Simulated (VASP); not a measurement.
Write the native input for VASP 6.6.1 that does the following.

```
Task                   : single point
Functional             : PBE
Potentials or basis    : VASP PAW PBE potentials, release 64 (Si, Ge_d)
Cutoff                 : 500 eV
k mesh                 : 12 × 12 × 12
Occupations            : gaussian, width 0.1 eV
Spin                   : no spin polarisation
Dipole correction      : no
Further INCAR settings : ALGO = Normal; EDIFF = 1e-06; NBANDS = 23
```

The structure of SiGe2 lies in POSCAR:

```
SiGe2
1.0
    2.9737720046     -2.4375343060     -0.0144954283
    2.9737720046      2.4375343060     -0.0144954283
   -0.9556165226      0.0000000000      3.7254553960
Si Ge
1 2
Direct
    0.0000000000      0.0000000000      0.5000000000
    0.3235453936      0.3235453936      0.1765004135
    0.6764546064      0.6764546064      0.8234995865
```

These files were run (other wordings do the same):

INCAR

```
PREC     = Accurate       # precision mode
ENCUT    = 500            # plane-wave cutoff, eV
EDIFF    = 1E-6           # SCF threshold, eV
ISMEAR   = 0              # smearing method
SIGMA    = 0.1            # smearing width, eV
LREAL    = F              # projectors in reciprocal space
LASPH    = T              # aspherical terms in the spheres
NELM     = 120            # most SCF steps
ALGO     = Normal         # electronic algorithm
ISIF     = 2              # what is computed and relaxed
LWAVE    = F              # write WAVECAR
LCHARG   = F              # write CHGCAR
GGA      = PE             # functional
NBANDS   = 23             # bands
GGA_COMPAT= F
```

KPOINTS

```
regular mesh
0
Gamma
  12 12 12
```

Potentials or basis: VASP PAW PBE potentials, release 64 (Si, Ge_d).

Run with:

```console
$ cat potpaw_PBE.64/Si/POTCAR potpaw_PBE.64/Ge_d/POTCAR > POTCAR
$ mpirun -np 1 vasp_std > vasp.out
```

Results of the run:

| Property | Result |
| --- | --- |
| Pressure | -0.2 GPa |
| Largest force | 0.004 eV/Å |
| Band gap on the k mesh | zero (bands 16 and 17 overlap by 5.28 eV) |

It took 8.9 min on 1 thread of Oxide Virtual Turin-like Processor, on a shared host, peak memory 0.5 GiB.
